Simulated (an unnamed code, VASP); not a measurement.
**Two plane-wave programs on Sc**

```
Sc
1.0
     0.00000    2.08886    2.17968
     2.08886    0.00000    2.17968
     2.08886    2.08886    0.00000
Sc
1
Direct
  0.00000 0.00000 0.00000
```

Change from the starting cell: strain -0.080 along x and y, -0.040 along z, atoms carried along.

Alike in both runs: task single point; functional r2SCAN; k mesh 18 × 18 × 18; occupations gaussian, width 0.15 eV; no spin polarisation.

```csv
,VASP,unnamed code
version,VASP 6.6.1,unnamed code
potentials or method,"VASP PAW PBE potentials, release 64 (Sc_sv)","scalar-relativistic, plane waves, PAW"
plane-wave cutoff (eV),520,500
valence electrons in the cell,11,11
```

The unnamed code gave:

```
gap on the k mesh at the Fermi level (eV)                     : none
pressure (GPa)                                                : 21.4
traceless stress, the component that is largest in VASP (GPa) : -0.24
```

Estimate VASP's values.

gap on the k mesh at the Fermi level (eV): none; pressure (GPa): 21.7; traceless stress, the component that is largest in VASP (GPa): -0.26.

VASP's potentials were made for PBE, not for r2SCAN. A gap of «none» marks a metal or a gap that the smearing closes.

Run times:

- unnamed code: 10 s of wall time on 1 thread of an Arm Neoverse V1, started by `dft run input.yaml --threads 1 --pin off --max-ram 2560MiB --backend cpu --events-out ev --progress --plain --runs-dir out`.

Each run was timed once on a host shared with other jobs, which can slow it. A time includes anything else that the run computed. The unnamed code was a development build.
